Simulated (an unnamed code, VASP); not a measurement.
One calculation of C, two programs

POSCAR

```
C
1.0
    2.4562275060      0.0000000000      0.0000000000
   -1.2281137530      2.1271554177      0.0000000000
    0.0000000000      0.0000000000     24.1339601687
C
4
Direct
    0.6666666667      0.3333333333      0.5704754400
    0.3333333333      0.6666666667      0.4295245600
    0.0000000000      0.0000000000      0.4295312300
    0.0000000000      0.0000000000      0.5704687700
```

File INCAR.step1:

```
SYSTEM = C
PREC = Accurate
ENCUT = 520
EDIFF = 1E-5
ISMEAR = -1
SIGMA = 0.05
LREAL = .False.
LASPH = .True.
NELM = 80
ALGO = Normal
ISIF = 2
LWAVE = .True.
LCHARG = .False.
GGA = PE
NBANDS = 16
```

File INCAR.step2:

```
SYSTEM = C
PREC = Accurate
ENCUT = 520
EDIFF = 1E-7
ISMEAR = -1
SIGMA = 0.05
LREAL = .False.
LASPH = .True.
NELM = 80
ALGO = Normal
ISIF = 2
LWAVE = .False.
LCHARG = .False.
GGA = PE
LHFCALC = .True.
AEXX = 0.25
HFSCREEN = 0.2
PRECFOCK = Normal
ISTART = 1
NBANDS = 16
```

Contents of KPOINTS:

```
regular mesh
0
Gamma
  6 6 1
  0 0 0
```

The input input:

```
crystal:
  lattice:
    - [2.456227506, 0.0, 0.0]
    - [-1.228113753, 2.1271554177, 0.0]
    - [0.0, 0.0, 24.1339601687]
  atoms:
    - { symbol: C, position: [0.6666666667, 0.3333333333, 0.57047544] }
    - { symbol: C, position: [0.3333333333, 0.6666666667, 0.42952456] }
    - { symbol: C, position: [0.0, 0.0, 0.42953123] }
    - { symbol: C, position: [0.0, 0.0, 0.57046877] }
hamiltonian:
  xc: { exchange: pbe, correlation: pbe, exx: { coeff: 0.25, omega: 0.2 } }
  pseudopotentials: { kind: paw }
kpoints:
  mp_grid: { grid: [6, 6, 1] }
scf:
  occupations: { method: fermi_dirac, width: 0.05 }
output:
  forces: true
  stress: true
  eigenvalues: true
```

Alike in both runs: task single point; functional PBE-based screened hybrid with a share of 0.25 of exact exchange and HFSCREEN = 0.2; k mesh 6 × 6 × 1; occupations fermi-dirac, width 0.05 eV; no spin polarisation.

|  | VASP | unnamed code |
| --- | --- | --- |
| version | VASP 6.6.1 | unnamed code |
| potentials or method | VASP PAW PBE potentials, release 64 (C) | unnamed-code PAW |
| plane-wave cutoff (eV) | 520 | 420 |
| valence electrons in the cell | 16 | 16 |

```tsv
	VASP	unnamed code	unnamed code less VASP
gap on the k mesh at the Fermi level (eV)	none	none	-
rms of the force components (eV/Å)	0.024	0.024	0.0000
```

VASP's potentials were made for PBE, not for PBE-based screened hybrid. Atom by atom the forces differ by 0.000 eV/Å (rms over components). A gap of «none» marks a metal or a gap that the smearing closes. With one functional, cell and mesh, what is left measures potentials, basis and numerics.

The k mesh is coarse, so the values compare programs but aren't converged.

How long it took:

- unnamed code: 9.2 s of wall time on 1 NVIDIA H100 GPU, with 2 threads of an AMD EPYC 7R13 (Zen 3).

Each run was timed once on a shared host, so it is rough. A run may also have computed things that aren't shown. The unnamed code was a development build.
